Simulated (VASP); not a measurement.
# GaN (P1) in VASP: single point with PBE

Aim: the single point of GaN with PBE.

Everything below comes from runs of VASP 6.6.1. Logs are shortened: lines on timing, memory, paths and dates and some standing lists are left out, and cuts for length are marked.

**1. The cell of the first run**

The typed cell holds 4 atoms: a = 3.180 Å, b = 3.180 Å, c = 5.166 Å, α = 90.00°, β = 90.00°, γ = 120.00°.

**2. Single point, PBE (atoms moved at random)**

Input file INCAR:

```
PREC = Accurate ; ENCUT = 520
EDIFF = 1E-6 ; ISMEAR = 0
SIGMA = 0.05 ; LREAL = F
LASPH = T ; NELM = 80
ALGO = Normal ; ISIF = 2
LWAVE = F ; LCHARG = T
GGA = PE ; LELF = T
LVHAR = T ; NBANDS = 26
```

Input file KPOINTS:

```
Automatic mesh
0
Gamma
  12 12 6
```

Input file POSCAR:

```
GaN
1.0
    3.1799996605      0.0000000000      0.0000000000
   -1.5899998303      2.7539604900      0.0000000000
    0.0000000000      0.0000000000      5.1660000000
Ga N
2 2
Direct
    0.2867498815      0.6771204570      0.0107534181
    0.7064690923      0.4066975215      0.4721500368
    0.3275936957      0.6239829992      0.4179833301
    0.6791873305      0.2921990223      0.8491132150
```

Potentials or basis: VASP PAW PBE potentials, release 64 (Ga_d, N).

The run is started by

```sh
$ cat potpaw_PBE.64/Ga_d/POTCAR potpaw_PBE.64/N/POTCAR > POTCAR
$ mpirun -np 1 vasp_std > vasp.out
```

OUTCAR:

```text
PREC = Accurate
   ENCUT = 520
   EDIFF = 1E-6
   ISMEAR = 0
   LREAL = F
   LASPH = T
   NELM = 80
   ISIF = 2
   GGA = PE

 ion  position               nearest neighbor table
   1  0.287  0.677  0.011-   4 1.89   4 1.91   3 2.12   4 2.30   2 2.87
   2  0.706  0.407  0.472-   3 1.69   3 1.76   4 1.98   3 2.17   1 2.87
   3  0.328  0.624  0.418-   2 1.69   2 1.76   1 2.12   2 2.17
   4  0.679  0.292  0.849-   1 1.89   1 1.91   2 1.98   1 2.30

  LATTYP: Found a hexagonal cell.
 ALAT       =     3.1799996605
 C/A-ratio  =     1.6245284753

  Lattice vectors:

 A1 = (   3.1799996605,   0.0000000000,   0.0000000000)
 A2 = (  -1.5899998303,   2.7539604900,   0.0000000000)
 A3 = (   0.0000000000,   0.0000000000,   5.1660000000)

Analysis of symmetry for initial positions (statically):
=====================================================================
 Subroutine PRICEL returns:
 Original cell was already a primitive cell.

 Routine SETGRP: Setting up the symmetry group for a
 hexagonal supercell.

 Subroutine GETGRP returns: Found  1 space group operations
 (whereof  1 operations were pure point group operations)
 out of a pool of 24 trial point group operations.

The static configuration has the point symmetry C_1 .

Analysis of symmetry for dynamics (positions and initial velocities):
=====================================================================
 Subroutine PRICEL returns:
 Original cell was already a primitive cell.

 Routine SETGRP: Setting up the symmetry group for a
 hexagonal supercell.

 Subroutine GETGRP returns: Found  1 space group operations
 (whereof  1 operations were pure point group operations)
 out of a pool of 24 trial point group operations.

The dynamic configuration has the point symmetry C_1 .

 Subroutine INISYM returns: Found  1 space group operations
 (whereof  1 operations are pure point group operations),
 and found     1 'primitive' translations

----------------------------------------------------------------------------------------

                                     Primitive cell

  volume of cell :      45.2417

[... 86 lines left out ...]
   ISPIN  =      1    spin polarized calculation?
   LNONCOLLINEAR =      F non collinear calculations
   LSORBIT =      F    spin-orbit coupling
   LASPH  =      T    aspherical Exc in radial PAW
   ENCUT  =  520.0 eV  38.22 Ry    6.18 a.u.   5.91  5.91  9.61*2*pi/ulx,y,z
   NELM   =     80;   NELMIN=  2; NELMDL= -5     # of ELM steps
   EDIFF  = 0.1E-05   stopping-criterion for ELM
   LREAL  =      F    real-space projection
   EDIFFG = 0.1E-04   stopping-criterion for IOM
   NSW    =      0    number of steps for IOM
   IBRION =     -1    ionic relax: 0-MD 1-quasi-New 2-CG
   NFREE  =      0    steps in history (QN), initial steepest desc. (CG)
   ISIF   =      2    stress and relaxation
   ISYM   =      2    0-nonsym 1-usesym 2-fastsym
   POTIM  = 0.5000    time-step for ionic-motion
   TEBEG  =    0.0;   TEEND  =   0.0 temperature during run
   PSTRESS=    0.0 pullay stress
   NELECT =      36.0000    total number of electrons
   NUPDOWN=      -1.0000    fix difference up-down
   EMIN   =  10.00;   EMAX   =-10.00  energy-range for DOS
   EFERMI =   0.00;   METHOD = LEGACY
   ISMEAR =     0;   SIGMA  =   0.05  broadening in eV -4-tet -1-fermi 0-gaus
   EFERMI_NEDOS =   21; number of points for ismear=-14 and -15
   IALGO  =     38    algorithm
   IMIX   =      4    mixing-type and parameters
     AMIX     =   0.40;   BMIX     =  1.00
     AMIX_MAG =   1.60;   BMIX_MAG =  1.00
  volume/ion in A,a.u.               =      11.31        76.33
  Fermi-wavevector in a.u.,A,eV,Ry     =   1.517036  2.866783 31.312431  2.301399
  Thomas-Fermi vector in A             =   2.626346
   LORBIT       =      0    0 simple, 1 ext, 2 COOP (PROOUT), +10 PAW based schemes
   GGA     = PE    functional components
   LHFCALC =     F    Hartree Fock is set to
   AEXX    =    0.0000 exact exchange contribution
   IVDW    =     0    specifies the selected vdW correction
   LEPSILON=     F    determine dielectric tensor
   LRPA    =     F    only Hartree local field effects (RPA)
 non-spin polarized calculation
 Gauss-broadening in eV      SIGMA  =   0.05
  energy-cutoff  :      520.00
  volume of cell :       45.24
 maximum number of plane-waves:      1236
   NGX = 11   NGY = 11   NGZ = 19

 number of electron      36.0000001 magnetization

 Free energy of the ion-electron system (eV)
  ---------------------------------------------------
  ext. energy  EPLUGINS =         0.00000000
  ---------------------------------------------------
  free energy    TOTEN  =       -22.30077688 eV

  energy without entropy =      -22.30077688  energy(sigma->0) =      -22.30077688

 E-fermi :   6.4559     XC(G=0): -11.7486

 val. band max:        6.1651304693   @ k =   0.0000   0.0000   0.0000
 cond. band min:       7.0244407035   @ k =   0.0000   0.0000   0.0000
 fundamental gap:      0.8593102342
 Fermi energy:         6.4559295066

 k-point     1 :       0.0000    0.0000    0.0000
  band No.  band energies     occupation
      1     -11.5061      2.00000
      2      -9.5777      2.00000
      3      -8.5484      2.00000
      4      -8.3318      2.00000
      5      -8.1587      2.00000
      6      -8.1052      2.00000
[... 685 lines left out ...]
     25      16.9213      0.00000
     26      18.8283      0.00000

 [... further k-points ...]

------------------------ aborting loop because EDIFF is reached ----------------------------------------

  FORCE on cell =-STRESS in cart. coord.  units (eV):
  Direction    XX          YY          ZZ          XY          YZ          ZX
  --------------------------------------------------------------------------------------
  -------------------------------------------------------------------------------------
  Total       11.7681680      2.7377758      0.9916133     -0.1262098     -0.8136900      0.7055191
  in kB      416.7544661     96.9547925     35.1167050     -4.4695573    -28.8157795     24.9850477
  external PRESSURE =     182.9419879 kB  Pullay stress =       0.0000000 kB

 VOLUME and BASIS-vectors are now :
 -----------------------------------------------------------------------------
  energy-cutoff  :      520.00
  volume of cell :       45.24
      direct lattice vectors                 reciprocal lattice vectors
     3.179999661  0.000000000  0.000000000     0.314465442  0.181556708  0.000000000
    -1.589999830  2.753960490  0.000000000     0.000000000  0.363113416  0.000000000
     0.000000000  0.000000000  5.166000000     0.000000000  0.000000000  0.193573364

 POSITION                                       TOTAL-FORCE (eV/Angst)
 -----------------------------------------------------------------------------------
     -0.16476      1.86476      0.05555         1.592116     -0.523548     -1.293791
      1.59992      1.12003      2.43913         1.937866     -3.894153      3.183450
      0.04961      1.71842      2.15930        -2.301263      3.788909     -4.190179
      1.69522      0.80470      4.38652        -1.228718      0.628793      2.300520
 -----------------------------------------------------------------------------------
    total drift:                                0.000336     -0.000225     -0.001068

  FREE ENERGIE OF THE ION-ELECTRON SYSTEM (eV)
  ---------------------------------------------------
  free  energy   TOTEN  =       -22.3007768800 eV

  energy  without entropy=      -22.3007768800  energy(sigma->0) =      -22.30077688
```

OSZICAR:

```text
N       E                     dE             d eps       ncg     rms          rms(c)
DAV:   1     0.280794238094E+03    0.28079E+03   -0.17668E+04 24912   0.260E+03
DAV:   2     0.921799362497E+01   -0.27158E+03   -0.25577E+03 24632   0.489E+02
DAV:   3    -0.256750584865E+02   -0.34893E+02   -0.34377E+02 26790   0.144E+02
DAV:   4    -0.268326418586E+02   -0.11576E+01   -0.11533E+01 26954   0.281E+01
DAV:   5    -0.268569490270E+02   -0.24307E-01   -0.24285E-01 28076   0.395E+00    0.116E+01
DAV:   6    -0.222415529582E+02    0.46154E+01   -0.13158E+01 37298   0.610E+01    0.342E+00
DAV:   7    -0.223264104504E+02   -0.84857E-01   -0.15999E+00 24236   0.158E+01    0.277E+00
DAV:   8    -0.223049347058E+02    0.21476E-01   -0.18549E-01 31416   0.618E+00    0.617E-01
DAV:   9    -0.223005819083E+02    0.43528E-02   -0.35277E-02 33804   0.360E+00    0.420E-01
DAV:  10    -0.223005506584E+02    0.31250E-04   -0.54825E-03 30214   0.746E-01    0.223E-01
DAV:  11    -0.223007828751E+02   -0.23222E-03   -0.59769E-04 32384   0.742E-01    0.664E-02
DAV:  12    -0.223007717231E+02    0.11152E-04   -0.25592E-04 30998   0.354E-01    0.182E-02
DAV:  13    -0.223007759522E+02   -0.42291E-05   -0.32258E-05 24356   0.485E-02    0.159E-02
DAV:  14    -0.223007768800E+02   -0.92785E-06   -0.42079E-06 21698   0.550E-02
   1 F= -.22300777E+02 E0= -.22300777E+02  d E =-.683677E-19
```

stdout:

```text
POSCAR found type information on POSCAR GaN
 POSCAR found :  2 types and       4 ions
 scaLAPACK will be used
 LDA part: xc-table for (Slater+PW92), standard interpolation
 POSCAR, INCAR and KPOINTS ok, starting setup
 FFT: planning ... GRIDC
 FFT: planning ... GRID_SOFT
 FFT: planning ... GRID
 WAVECAR not read
 entering main loop
```

Run time: 9.1 min. Hardware: 1 thread of Intel Xeon 8259CL, shared host; peak memory 0.5 GiB.

What came out:

```yaml
Free_energy: -22.3008 eV
Pressure: 18.3 GPa
Largest_force: 6.100 eV/Å
Band_gap_on_the_k_mesh: 0.86 eV
```

Forces in eV/Å, atoms in the order of the input:
```
Ga   1.592 -0.524 -1.294
Ga   1.938 -3.894  3.183
N   -2.301  3.789 -4.190
N   -1.229  0.629  2.301
```

Levels at points of the mesh, in eV from the valence-band top:
```csv
k point,band 14,band 15,band 16,band 17,band 18,band 19,band 20,band 21,band 22,band 23
"(0.00, 0.00, 0.00)",-3.16,-1.55,-0.85,-0.72,0.00,0.86,3.62,7.83,8.65,9.47
"(0.50, 0.00, 0.00)",-6.14,-4.55,-3.45,-3.06,-1.07,3.70,4.30,4.46,8.70,8.96
"(0.00, 0.50, 0.00)",-5.84,-5.07,-4.34,-2.58,-1.14,3.44,4.22,4.45,8.63,9.46
"(0.50, 0.50, 0.00)",-5.25,-4.61,-3.59,-2.66,-1.61,3.74,4.12,4.44,8.59,8.97
"(0.00, 0.00, 0.50)",-4.35,-3.07,-1.19,-1.15,-0.05,3.17,3.66,6.17,8.43,8.99
"(0.50, 0.00, 0.50)",-6.99,-3.41,-2.65,-2.12,-1.30,2.91,3.04,5.42,7.31,9.17
"(0.00, 0.50, 0.50)",-7.04,-4.26,-2.81,-2.16,-1.33,2.76,3.62,5.24,7.30,9.20
"(0.50, 0.50, 0.50)",-6.04,-3.32,-2.40,-2.26,-2.10,2.89,3.39,5.67,6.74,9.14
```

Caveat: the cell differs from its parent crystal (atoms moved at random); the cell stands under pressure; forces of over 1 eV/Å act on the atoms, so gaps and moduli don't describe the material at rest.
